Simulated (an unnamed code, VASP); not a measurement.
## SrO in VASP and in the unnamed code

POSCAR

```
SrO
1.0
    0.0000000000      2.4926919659      2.6297333939
    2.4926919659      0.0000000000      2.6297333939
    2.4926919659      2.4926919659      0.0000000000
Sr O
1 1
Direct
    0.0000000000      0.0000000000      0.0000000000
    0.5000000000      0.5000000000      0.5000000000
```

The input INCAR.step1:

```
SYSTEM = SrO
ALGO     = Normal         ! electronic algorithm
EDIFF    = 1E-4           ! SCF threshold, eV
ENCUT    = 520            ! plane-wave cutoff, eV
GGA      = PE             ! functional
ISMEAR   = 0              ! smearing method
LASPH    = .TRUE.         ! aspherical terms in the spheres
LCHARG   = .FALSE.        ! write CHGCAR
LREAL    = .FALSE.        ! projectors in reciprocal space
LWAVE    = .TRUE.         ! write WAVECAR
NBANDS   = 15             ! bands
NELM     = 80             ! most SCF steps
PREC     = Accurate       ! precision mode
SIGMA    = 0.01           ! smearing width, eV
```

Contents of INCAR.step2:

```
SYSTEM = SrO
ALGO     = Normal         ! electronic algorithm
EDIFF    = 1E-7           ! SCF threshold, eV
ENCUT    = 520            ! plane-wave cutoff, eV
ISIF     = 2              ! what is computed and relaxed
ISMEAR   = 0              ! smearing method
ISTART   = 1            
LASPH    = .TRUE.         ! aspherical terms in the spheres
LCHARG   = .FALSE.        ! write CHGCAR
LMIXTAU  = .TRUE.       
LREAL    = .FALSE.        ! projectors in reciprocal space
LWAVE    = .FALSE.        ! write WAVECAR
METAGGA  = R2SCAN         ! meta-GGA
NBANDS   = 15             ! bands
NELM     = 80             ! most SCF steps
PREC     = Accurate       ! precision mode
SIGMA    = 0.01           ! smearing width, eV
```

KPOINTS

```
k-points
0
G
  8 8 8
  0 0 0
```

Input for the unnamed code:

```yaml
crystal:
  lattice:
    - [0.0, 2.4926919659, 2.6297333939]
    - [2.4926919659, 0.0, 2.6297333939]
    - [2.4926919659, 2.4926919659, 0.0]
  atoms:
    - { symbol: Sr, position: [0.0, 0.0, 0.0] }
    - { symbol: O, position: [0.5, 0.5, 0.5] }
kpoints:
  mp_grid: { grid: [8, 8, 8] }
  band_path:
    path:
      - [0.0, 0.0, 0.0]
      - [0.5, 0.0, 0.5]
      - [0.625, 0.25, 0.625]
      - [0.375, 0.375, 0.75]
      - [0.5, 0.5, 0.5]
      - [0.5, 0.25, 0.75]
    npoints: 1
hamiltonian:
  xc: r2scan
scf:
  occupations: { method: fixed }
  n_extra_bands: 4
output:
  forces: true
  stress: true
  eigenvalues: true
```

Change from the starting cell: epitaxial_xy strain -3.4%.

Alike in both runs: task single point; functional r2SCAN; k mesh 8 × 8 × 8; no spin polarisation.

```csv
,VASP,unnamed code
version,VASP 6.6.1,unnamed code
potentials or method,"VASP PAW PBE potentials, release 64 (Sr_sv, O)","plane waves, PAW"
plane-wave cutoff (eV),520,500
occupations,"gaussian, width 0.01 eV",fixed
valence electrons in the cell,16,16
```

```csv
,VASP,unnamed code,unnamed code less VASP
gap on the k mesh at the Fermi level (eV),3.59,3.65,+0.059
pressure (GPa),6.6,5.9,-0.69
"traceless stress, the component that is largest in VASP (GPa)",-6.13,-5.84,+0.287
```

VASP's potentials were made for PBE, not for r2SCAN.
